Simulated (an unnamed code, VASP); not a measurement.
**Two plane-wave programs on ScAl**

Contents of INCAR:

```
  ALGO = Normal
  EDIFF = 1E-6
  EDIFFG = -0.04
  ENCUT = 600
  GGA = PE
  IBRION = 2
  ISIF = 3
  ISMEAR = 0
  LASPH = True
  LCHARG = False
  LREAL = False
  LWAVE = False
  NELM = 60
  NSW = 90
  PREC = Accurate
  SIGMA = 0.1
```

Contents of KPOINTS:

```
k-points
0
Gamma
  6 6 6
```

Contents of POSCAR:

```
ScAl
1.0
    0.0000000000      2.3981439000      2.3981439000
    2.3981439000      0.0000000000      2.3981439000
    2.3981439000      2.3981439000      0.0000000000
Sc Al
1 1
Direct
    0.5000000000      0.5000000000      0.5000000000
    0.0000000000      0.0000000000      0.0000000000
```

Input for the unnamed code:

```yaml
crystal:
  lattice:
    - [0.0, 2.3981439, 2.3981439]
    - [2.3981439, 0.0, 2.3981439]
    - [2.3981439, 2.3981439, 0.0]
  atoms:
    - { symbol: Sc, position: [0.5, 0.5, 0.5] }
    - { symbol: Al, position: [0.0, 0.0, 0.0] }
basis:
  ecutwfc: 420
kpoints:
  mp_grid: { grid: [6, 6, 6] }
hamiltonian:
  xc: pbe
scf:
  occupations: { method: gaussian, width: 0.1 }
  lower_state_search: "off"
output:
  forces: true
  stress: true
  eigenvalues: true
relax:
  adjacent_minimum: "off"
  f_tol: 0.04
  max_steps: 70
  cell: { stress_tol: 0.4 }
```

Change from the starting cell: species swapped into the NbC type (Fm-3m, No. 225).

Alike in both runs: task relaxation of cell and atoms; functional PBE; k mesh 6 × 6 × 6; occupations gaussian, width 0.1 eV; no spin polarisation.

|  | VASP | unnamed code |
| --- | --- | --- |
| version | VASP 6.6.1 | unnamed code |
| potentials or method | VASP PAW PBE potentials, release 64 (Sc_sv, Al) | scalar-relativistic, plane waves, PAW |
| plane-wave cutoff (eV) | 600 | 420 |
| valence electrons in the cell | 14 | 14 |

```csv
,VASP,unnamed code,unnamed code less VASP
"gap on the k mesh at the Fermi level, each at its own relaxed structure (eV)",none,none,-
relaxed volume (Å³/atom),22.76,22.59,-0.167
relaxed length of the cell vector where the two differ most in proportion (Å),4.008,3.998,-0.0098
```

A gap of «none» marks a metal or a gap that the smearing closes.

The k mesh is coarse, so the values compare programs but aren't converged. Noted on VASP's run: the volume moved by over 15 %.

Wall times: PBE cell relaxation in the unnamed code, 9.9 s on one thread of Intel Xeon Platinum 8259CL (Skylake/Cascade Lake). The times give a sense of scale, and aren't a controlled comparison. The hosts were shared, and the unnamed code was a development build.
